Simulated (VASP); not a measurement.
Here is a VASP 6.6.1 calculation.

File INCAR:

```
SYSTEM = BaMg7
PREC = Accurate
ENCUT = 520
EDIFF = 1E-6
ISMEAR = -1
SIGMA = 0.05
LREAL = .False.
LASPH = .True.
NELM = 80
ALGO = Normal
ISIF = 2
LWAVE = .False.
LCHARG = .False.
GGA = PE
NBANDS = 22
```

File KPOINTS:

```
Automatic mesh
0
Gamma
  5 5 5
  0 0 0
```

The input POSCAR:

```
BaMg7
1.0
    6.9888552838      0.0000000000      0.0000000000
   -3.4944276418      6.0525262191      0.0000000000
    0.0000000000      0.0000000000      5.3397660569
Ba Mg
1 7
Direct
    0.0000000000      0.0000000000      0.5000000000
    0.6666666667      0.3333333333      0.0000000000
    0.6396500000      0.8198250000      0.0000000000
    0.1801750000      0.8198250000      0.0000000000
    0.1801750000      0.3603500000      0.0000000000
    0.4941580000      0.9883160000      0.5000000000
    0.4941580000      0.5058420000      0.5000000000
    0.0116840000      0.5058420000      0.5000000000
```

Potentials or basis: VASP PAW PBE potentials, release 64 (Ba_sv, Mg).

The run is started by

```console
$ cat potpaw_PBE.64/Ba_sv/POTCAR potpaw_PBE.64/Mg/POTCAR > POTCAR
$ mpirun -np 1 vasp_std > vasp.out
```

Task: Estimate the pressure.

Result: -0.5 GPa.

Task: Estimate the largest force.

Result: 0.098 eV/Å.

Task: Predict the band gap on the k mesh.

Result: Zero (bands 12 and 13 overlap by 1.11 eV).

Stress tensor (GPa, compression positive):
```
-0.50  0.00  0.00
 0.00 -0.50  0.00
 0.00  0.00 -0.41
```

Caveat: spin-orbit coupling is left out, which moves the levels of the heavy elements.

Time and hardware: the PBE single point behind this (8 atoms in its input) took 46 s of wall time on one MPI rank of Intel Xeon 6975P-C (Granite Rapids). The host was shared with other jobs, which can slow a run.
